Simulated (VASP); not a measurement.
Input of a VASP 6.6.1 run:

Contents of INCAR:

```
SYSTEM = EuBi
  ALGO = Normal
  EDIFF = 1E-6
  ENCUT = 520
  GGA = PS
  ISIF = 2
  ISMEAR = 0
  ISPIN = 2
  LASPH = .True.
  LCHARG = .True.
  LELF = .True.
  LMAXMIX = 6
  LORBIT = 11
  LREAL = .False.
  LVHAR = .True.
  LWAVE = .False.
  MAGMOM = 7.17 0
  NBANDS = 27
  NELM = 150
  PREC = Accurate
  SIGMA = 0.05
```

Contents of KPOINTS:

```
k-points
0
Gamma
  8 8 8
  0 0 0
```

Contents of POSCAR:

```
EuBi
1.0
    0.0000000000      3.6401581048      3.6401581048
    3.6401581048      0.0000000000      3.6401581048
    3.6401581048      3.6401581048      0.0000000000
Eu Bi
1 1
Direct
    0.0000000000      0.0000000000      0.0000000000
    0.2500000000      0.2500000000      0.2500000000
```

Potentials or basis: VASP PAW PBE potentials, release 64 (Eu, Bi_d).

Launch:

```console
$ cat potpaw_PBE.64/Eu/POTCAR potpaw_PBE.64/Bi_d/POTCAR > POTCAR
$ mpirun -np 1 vasp_std > vasp.out
```

Question: What does it give for the site moments?

Answer: Eu +6.41; Bi -0.31 μB.

Question: Estimate the band gap on the k mesh.

Answer: Zero (filled and empty bands overlap).

Question: Estimate the pressure.

Answer: -0.3 GPa.

Caveat: the PAW data sets were made with another functional, which shifts forces and pressure a little; spin-orbit coupling is left out, which moves the levels of the heavy elements; without U or exact exchange the f levels are misplaced, which can close gaps and shift moments and volumes. The state reached can hang on the start; a lower one may exist.

Timing: a run of the PBEsol single point behind this (2 atoms in its input) needed 8.8 min of wall time on one MPI rank of Intel Xeon Platinum 8259CL (Skylake/Cascade Lake). The host was shared with other jobs, which can slow a run.
